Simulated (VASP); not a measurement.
Here is a VASP 6.6.1 calculation.

INCAR

```
ALGO     = Normal         # electronic algorithm
EDIFF    = 1E-7           # SCF threshold, eV
EDIFFG   = -0.04          # ionic threshold
ENCUT    = 600            # plane-wave cutoff, eV
GGA      = PE             # functional
IBRION   = 2              # ionic algorithm
ISIF     = 3              # what is computed and relaxed
ISMEAR   = 0              # smearing method
LASPH    = True           # aspherical terms in the spheres
LCHARG   = False          # write CHGCAR
LREAL    = False          # projectors in reciprocal space
LWAVE    = False          # write WAVECAR
NELM     = 80             # most SCF steps
NSW      = 90             # ionic steps
PREC     = Accurate       # precision mode
SIGMA    = 0.1            # smearing width, eV
```

KPOINTS

```
k-points
0
Gamma
  3 3 6
```

File POSCAR:

```
BeAs3
1.0
    8.2690492448      0.0000000000      0.0000000000
   -4.1345246224      7.1612067112      0.0000000000
    0.0000000000      0.0000000000      3.5757374644
Be As
2 6
Direct
    0.3333333333      0.6666666667      0.2500000000
    0.6666666667      0.3333333333      0.7500000000
    0.7683402570      0.5366805139      0.2500000000
    0.2316597430      0.7683402570      0.7500000000
    0.4633194861      0.2316597430      0.2500000000
    0.2316597430      0.4633194861      0.7500000000
    0.7683402570      0.2316597430      0.2500000000
    0.5366805139      0.7683402570      0.7500000000
```

Potentials or basis: VASP PAW PBE potentials, release 64 (Be, As).

The run is started by

```sh
$ cat potpaw_PBE.64/Be/POTCAR potpaw_PBE.64/As/POTCAR > POTCAR
$ mpirun -np 1 vasp_std > vasp.out
```

Predict the relaxed cell.

a = 8.219 Å, b = 8.219 Å, c = 3.631 Å, α = 90.00°, β = 90.00°, γ = 120.00°.

Estimate the space group after relaxing (to 0.1 Å).

P6_3/mmc (No. 194).

Final structure:
```
Be As
1.0
     8.21874    0.00000    0.00000
    -4.10937    7.11764    0.00000
     0.00000    0.00000    3.63082
Be As
2 6
Direct
  0.33333 0.66667 0.25000
  0.66667 0.33333 0.75000
  0.76934 0.53869 0.25000
  0.23066 0.76934 0.75000
  0.46131 0.23066 0.25000
  0.23066 0.46131 0.75000
  0.76934 0.23066 0.25000
  0.53869 0.76934 0.75000
```

Cost: the PBE cell relaxation behind this (8 atoms in its input) needed 13 min of wall time on one MPI rank of Intel Xeon 8259CL. The host was shared with other jobs.
